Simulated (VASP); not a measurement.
Cl, 1 atom in the cell. Symmetry: Fm-3m, No. 225, cubic system. Conventional cell: a = 3.550 Å, b = 3.550 Å, c = 3.550 Å, α = 90.00°, β = 90.00°, γ = 90.00°. Within 3.3 Å of Cl (site symmetry m-3m) lie 12 Cl at 2.51 Å. 

```yaml
Program: VASP 6.6.1
Task: single point
Functional: LDA
Potentials_or_basis: VASP PAW LDA potentials, release 64 (Cl)
Cutoff: 500 eV
k_mesh: 17 × 17 × 17
Occupations: fermi-dirac, width 0.1 eV
Spin: no spin polarisation
Dipole_correction: no
Further_INCAR_settings: ALGO = Normal; EDIFF = 1e-06; NBANDS = 10
```

Potentials or basis: VASP PAW LDA potentials, release 64 (Cl).

Run with:

```console
$ cat potpaw_LDA.64/Cl/POTCAR > POTCAR
$ mpirun -np 1 vasp_std > vasp.out
```

Hardware: 1 thread of Intel(R) Xeon(R) Processor (Emerald Rapids), with other jobs on the host.

**Question.** Estimate the wall time of this run.

**Answer.** Wall time 11 s on 1 thread of Intel(R) Xeon(R) Processor (Emerald Rapids), with other jobs on the host, peak memory 0.12 GiB. Counts: scf iterations 9, k points 165.
